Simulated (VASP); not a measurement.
Input of a VASP 6.6.1 run:

INCAR

```
ALGO = Normal ; DIPOL = 0.5 0.5 0.333
EDIFF = 1E-6 ; ENCUT = 520
GGA = PE ; GGA_COMPAT = False
IDIPOL = 3 ; ISIF = 2
ISMEAR = -1 ; LASPH = True
LCHARG = False ; LDIPOL = True
LREAL = False ; LWAVE = False
NBANDS = 16 ; NELM = 120
NELMDL = -8 ; PREC = Accurate
SIGMA = 0.02
```

File KPOINTS:

```
k-points
0
Gamma
  12 12 1
```

POSCAR

```
ZnO
1.0
    3.3702260419      0.0000000000      0.0000000000
   -1.6851130209      2.9187013688      0.0000000000
    0.0000000000      0.0000000000     24.6000000000
Zn O
1 1
Direct
    0.3333333333      0.6666666667      0.3333333333
    0.6666666667      0.3333333333      0.3333333333
```

Potentials or basis: VASP PAW PBE potentials, release 64 (Zn, O).

Run with:

```sh
$ cat potpaw_PBE.64/Zn/POTCAR potpaw_PBE.64/O/POTCAR > POTCAR
$ mpirun -np 1 vasp_std > vasp.out
```

(1) Predict the band gap on the k mesh.

## Answers

(1) 1.61 eV.

Caveat: the cell differs from its parent crystal (strain +4.0%).

The PBE single point behind this (2 atoms in its input) needed 2.1 min (wall time) on one MPI rank of Intel Xeon 8481C. The host was shared with other jobs, which can slow a run.
